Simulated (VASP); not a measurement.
# PbF2 (Fm-3m) in VASP: a series of runs

Runs on PbF2. Level: PBE. Tasks: single point.

Everything below comes from runs of VASP 6.6.1. Logs are shortened: lines on timing, memory, paths and dates and some standing lists are left out, and cuts for length are marked.

### Step 1. The cell of the first run

Symmetry: Fm-3m, No. 225, cubic system. Conventional cell: a = 5.927 Å, b = 5.927 Å, c = 5.927 Å, α = 90.00°, β = 90.00°, γ = 90.00°. Within 3.4 Å of Pb (site symmetry m-3m) lie 8 F at 2.57 Å. Within 3.4 Å of F (site symmetry -43m) lie 4 Pb at 2.57 Å and 6 F at 2.96 Å.

### Step 2. Single point, PBE

The input, INCAR:

```
SYSTEM = PbF2
PREC = Accurate ; ENCUT = 600
EDIFF = 1E-6 ; ISMEAR = 0
SIGMA = 0.02 ; LREAL = .False.
LASPH = .True. ; NELM = 120
ALGO = Normal ; ISIF = 2
LWAVE = .False. ; LCHARG = .True.
GGA = PE ; LELF = .True.
LVHAR = .True. ; NBANDS = 21
GGA_COMPAT = .False.
```

The input, KPOINTS:

```
Automatic mesh
0
Gamma
  4 4 4
  0 0 0
```

The input, POSCAR:

```
PbF2
1.0
    0.0000000000      2.9636600000      2.9636600000
    2.9636600000      0.0000000000      2.9636600000
    2.9636600000      2.9636600000      0.0000000000
Pb F
1 2
Direct
    0.0000000000      0.0000000000      0.0000000000
    0.2500000000      0.2500000000      0.2500000000
    0.7500000000      0.7500000000      0.7500000000
```

Potentials or basis: VASP PAW PBE potentials, release 64 (Pb_d, F).

Launch:

```sh
$ cat potpaw_PBE.64/Pb_d/POTCAR potpaw_PBE.64/F/POTCAR > POTCAR
$ mpirun -np 1 vasp_std > vasp.out
```

OUTCAR:

```text
SYSTEM = PbF2
   PREC = Accurate
   ENCUT = 600
   EDIFF = 1E-6
   ISMEAR = 0
   LREAL = .False.
   LASPH = .True.
   NELM = 120
   ISIF = 2
   GGA = PE

 ion  position               nearest neighbor table
   1  0.000  0.000  0.000-   3 2.57   3 2.57   3 2.57   2 2.57   2 2.57   2 2.57   3 2.57   2 2.57

   2  0.250  0.250  0.250-   1 2.57   1 2.57   1 2.57   1 2.57
   3  0.750  0.750  0.750-   1 2.57   1 2.57   1 2.57   1 2.57

  LATTYP: Found a face centered cubic cell.
 ALAT       =     5.9273200000

  Lattice vectors:

 A1 = (   0.0000000000,   2.9636600000,   2.9636600000)
 A2 = (   2.9636600000,   0.0000000000,   2.9636600000)
 A3 = (   2.9636600000,   2.9636600000,   0.0000000000)

Analysis of symmetry for initial positions (statically):
=====================================================================
 Subroutine PRICEL returns:
 Original cell was already a primitive cell.

 Routine SETGRP: Setting up the symmetry group for a
 face centered cubic supercell.

 Subroutine GETGRP returns: Found 48 space group operations
 (whereof 48 operations were pure point group operations)
 out of a pool of 48 trial point group operations.

The static configuration has the point symmetry O_h .

Analysis of symmetry for dynamics (positions and initial velocities):
=====================================================================
 Subroutine PRICEL returns:
 Original cell was already a primitive cell.

 Routine SETGRP: Setting up the symmetry group for a
 face centered cubic supercell.

 Subroutine GETGRP returns: Found 48 space group operations
 (whereof 48 operations were pure point group operations)
 out of a pool of 48 trial point group operations.

The dynamic configuration has the point symmetry O_h .

 Subroutine INISYM returns: Found 48 space group operations
 (whereof 48 operations are pure point group operations),
 and found     1 'primitive' translations

----------------------------------------------------------------------------------------

                                     Primitive cell

  volume of cell :      52.0613

  direct lattice vectors                    reciprocal lattice vectors
     0.000000000  2.963660000  2.963660000    -0.168710311  0.168710311  0.168710311
     2.963660000  0.000000000  2.963660000     0.168710311 -0.168710311  0.168710311
[... 67 lines left out ...]
   LASPH  =      T    aspherical Exc in radial PAW
   ENCUT  =  600.0 eV  44.10 Ry    6.64 a.u.   8.37  8.37  8.37*2*pi/ulx,y,z
   NELM   =    120;   NELMIN=  2; NELMDL= -5     # of ELM steps
   EDIFF  = 0.1E-05   stopping-criterion for ELM
   LREAL  =      F    real-space projection
   EDIFFG = 0.1E-04   stopping-criterion for IOM
   NSW    =      0    number of steps for IOM
   IBRION =     -1    ionic relax: 0-MD 1-quasi-New 2-CG
   NFREE  =      0    steps in history (QN), initial steepest desc. (CG)
   ISIF   =      2    stress and relaxation
   ISYM   =      2    0-nonsym 1-usesym 2-fastsym
   POTIM  = 0.5000    time-step for ionic-motion
   TEBEG  =    0.0;   TEEND  =   0.0 temperature during run
   PSTRESS=    0.0 pullay stress
   NELECT =      28.0000    total number of electrons
   NUPDOWN=      -1.0000    fix difference up-down
   EMIN   =  10.00;   EMAX   =-10.00  energy-range for DOS
   EFERMI =   0.00;   METHOD = LEGACY
   ISMEAR =     0;   SIGMA  =   0.02  broadening in eV -4-tet -1-fermi 0-gaus
   EFERMI_NEDOS =   21; number of points for ismear=-14 and -15
   IALGO  =     38    algorithm
   IMIX   =      4    mixing-type and parameters
     AMIX     =   0.40;   BMIX     =  1.00
     AMIX_MAG =   1.60;   BMIX_MAG =  1.00
  volume/ion in A,a.u.               =      17.35       117.11
  Fermi-wavevector in a.u.,A,eV,Ry     =   1.331340  2.515869 24.115883  1.772467
  Thomas-Fermi vector in A             =   2.460359
   LORBIT       =      0    0 simple, 1 ext, 2 COOP (PROOUT), +10 PAW based schemes
   GGA     = PE    functional components
   LHFCALC =     F    Hartree Fock is set to
   AEXX    =    0.0000 exact exchange contribution
   IVDW    =     0    specifies the selected vdW correction
   LEPSILON=     F    determine dielectric tensor
   LRPA    =     F    only Hartree local field effects (RPA)
 non-spin polarized calculation
 Gauss-broadening in eV      SIGMA  =   0.02
  energy-cutoff  :      600.00
  volume of cell :       52.06
 maximum number of plane-waves:      1807
 NGX is ok and might be reduce to    36

 number of electron      28.0000008 magnetization

 Free energy of the ion-electron system (eV)
  ---------------------------------------------------
  ext. energy  EPLUGINS =         0.00000000
  ---------------------------------------------------
  free energy    TOTEN  =       -14.33712798 eV

  energy without entropy =      -14.33712798  energy(sigma->0) =      -14.33712798

 E-fermi :   2.0910     XC(G=0):  -9.4061

 val. band max:        1.8877627171   @ k =  -0.2500   0.5000   0.2500
 cond. band min:       6.3048005612   @ k =   0.5000   0.5000   0.0000
 fundamental gap:      4.4170378441
 Fermi energy:         2.0909802759

 k-point     1 :       0.0000    0.0000    0.0000
  band No.  band energies     occupation
      1     -19.2099      2.00000
      2     -18.5906      2.00000
      3     -12.5487      2.00000
      4     -12.5487      2.00000
      5     -12.5487      2.00000
      6     -12.4921      2.00000
[... 181 lines left out ...]
     20      18.0712      0.00000
     21      18.0712      0.00000

------------------------ aborting loop because EDIFF is reached ----------------------------------------

  FORCE on cell =-STRESS in cart. coord.  units (eV):
  Direction    XX          YY          ZZ          XY          YZ          ZX
  --------------------------------------------------------------------------------------
  -------------------------------------------------------------------------------------
  Total        0.7918058      0.7918058      0.7918058      0.0000000      0.0000000     -0.0000000
  in kB       24.3676765     24.3676765     24.3676765      0.0000000      0.0000000     -0.0000000
  external PRESSURE =      24.3676765 kB  Pullay stress =       0.0000000 kB

 VOLUME and BASIS-vectors are now :
 -----------------------------------------------------------------------------
  energy-cutoff  :      600.00
  volume of cell :       52.06
      direct lattice vectors                 reciprocal lattice vectors
     0.000000000  2.963660000  2.963660000    -0.168710311  0.168710311  0.168710311
     2.963660000  0.000000000  2.963660000     0.168710311 -0.168710311  0.168710311
     2.963660000  2.963660000  0.000000000     0.168710311  0.168710311 -0.168710311

 POSITION                                       TOTAL-FORCE (eV/Angst)
 -----------------------------------------------------------------------------------
      0.00000      0.00000      0.00000        -0.000000     -0.000000     -0.000000
      1.48183      1.48183      1.48183         0.000000     -0.000000     -0.000000
      4.44549      4.44549      4.44549        -0.000000      0.000000      0.000000
 -----------------------------------------------------------------------------------
    total drift:                                0.000000      0.000000      0.000000

  FREE ENERGIE OF THE ION-ELECTRON SYSTEM (eV)
  ---------------------------------------------------
  free  energy   TOTEN  =       -14.3371279825 eV

  energy  without entropy=      -14.3371279825  energy(sigma->0) =      -14.33712798
```

stdout:

```text
POSCAR found type information on POSCAR PbF
 POSCAR found :  2 types and       3 ions
 scaLAPACK will be used
 LDA part: xc-table for (Slater+PW92), standard interpolation
 POSCAR, INCAR and KPOINTS ok, starting setup
 FFT: planning ... GRIDC
 FFT: planning ... GRID_SOFT
 FFT: planning ... GRID
 WAVECAR not read
 entering main loop
```

It took 21 s on 1 thread of Intel Xeon (Emerald Rapids), shared host; peak memory 0.2 GiB.

Results:

```
Free energy            : -14.3371 eV
Pressure               : 2.4 GPa
Band gap on the k mesh : 4.42 eV (least direct gap 4.56 eV)
```

Caveat: the k points lie up to 0.46 Å⁻¹ apart; spin-orbit coupling is left out, which moves the levels of the heavy elements.

### Step 3. Single point, PBE

The input, INCAR:

```
PREC     = Accurate       # precision mode
ENCUT    = 600            # plane-wave cutoff, eV
EDIFF    = 1E-6           # SCF threshold, eV
ISMEAR   = 0              # smearing method
SIGMA    = 0.02           # smearing width, eV
LREAL    = False          # projectors in reciprocal space
LASPH    = True           # aspherical terms in the spheres
NELM     = 120            # most SCF steps
ALGO     = Normal         # electronic algorithm
ISIF     = 2              # what is computed and relaxed
LWAVE    = False          # write WAVECAR
LCHARG   = False          # write CHGCAR
GGA      = PE             # functional
NBANDS   = 21             # bands
GGA_COMPAT= False
```

The input, KPOINTS:

```
regular mesh
0
Gamma
  2 2 2
```

POSCAR is that of step 2.

Potentials or basis: VASP PAW PBE potentials, release 64 (Pb_d, F).

Launch:

```sh
$ cat potpaw_PBE.64/Pb_d/POTCAR potpaw_PBE.64/F/POTCAR > POTCAR
$ mpirun -np 1 vasp_std > vasp.out
```

OUTCAR:

```text
PREC = Accurate
   ENCUT = 600
   EDIFF = 1E-6
   ISMEAR = 0
   LREAL = False
   LASPH = True
   NELM = 120
   ISIF = 2
   GGA = PE

 ion  position               nearest neighbor table
   1  0.000  0.000  0.000-   3 2.57   3 2.57   3 2.57   2 2.57   2 2.57   2 2.57   3 2.57   2 2.57

   2  0.250  0.250  0.250-   1 2.57   1 2.57   1 2.57   1 2.57
   3  0.750  0.750  0.750-   1 2.57   1 2.57   1 2.57   1 2.57

  LATTYP: Found a face centered cubic cell.
 ALAT       =     5.9273200000

  Lattice vectors:
[... 240 lines left out ...]

  FORCE on cell =-STRESS in cart. coord.  units (eV):
  Direction    XX          YY          ZZ          XY          YZ          ZX
  --------------------------------------------------------------------------------------
  -------------------------------------------------------------------------------------
  Total        0.9556669      0.9556669      0.9556669     -0.0000000     -0.0000000      0.0000000
  in kB       29.4104712     29.4104712     29.4104712     -0.0000000     -0.0000000      0.0000000
  external PRESSURE =      29.4104712 kB  Pullay stress =       0.0000000 kB

 VOLUME and BASIS-vectors are now :
 -----------------------------------------------------------------------------
  energy-cutoff  :      600.00
  volume of cell :       52.06
      direct lattice vectors                 reciprocal lattice vectors
     0.000000000  2.963660000  2.963660000    -0.168710311  0.168710311  0.168710311
     2.963660000  0.000000000  2.963660000     0.168710311 -0.168710311  0.168710311
     2.963660000  2.963660000  0.000000000     0.168710311  0.168710311 -0.168710311

 POSITION                                       TOTAL-FORCE (eV/Angst)
 -----------------------------------------------------------------------------------
      0.00000      0.00000      0.00000        -0.000000     -0.000000     -0.000000
      1.48183      1.48183      1.48183        -0.000000      0.000000     -0.000000
      4.44549      4.44549      4.44549         0.000000      0.000000      0.000000
 -----------------------------------------------------------------------------------
    total drift:                                0.000000      0.000000      0.000000

  FREE ENERGIE OF THE ION-ELECTRON SYSTEM (eV)
  ---------------------------------------------------
  free  energy   TOTEN  =       -14.2613361518 eV

  energy  without entropy=      -14.2613361518  energy(sigma->0) =      -14.26133615
```

Run time: 6.1 s. Hardware: 1 thread of Intel Xeon (Emerald Rapids), shared host; peak memory 0.2 GiB.

Results:

| Property | Result |
| --- | --- |
| Free energy | -14.2613 eV |
| Pressure | 2.9 GPa |
| Band gap on the k mesh | 4.44 eV (least direct gap 4.56 eV) |

Levels at points of the mesh, in eV from the valence-band top:
```csv
k point,band 10,band 11,band 12,band 13,band 14,band 15,band 16,band 17,band 18,band 19
"(0.00, 0.00, 0.00)",-2.44,-2.44,-1.95,-1.95,-1.95,6.80,6.80,6.80,10.63,15.18
"(0.50, 0.00, 0.00)",-2.65,-2.65,-2.11,-2.11,0.00,5.05,7.69,7.69,13.21,13.77
"(0.50, 0.50, 0.00)",-3.52,-1.52,-1.52,-1.52,-0.12,4.44,7.93,7.93,8.96,14.23
```

Caveat: the k points lie up to 0.92 Å⁻¹ apart; spin-orbit coupling is left out, which moves the levels of the heavy elements. A k mesh can miss the band edges.
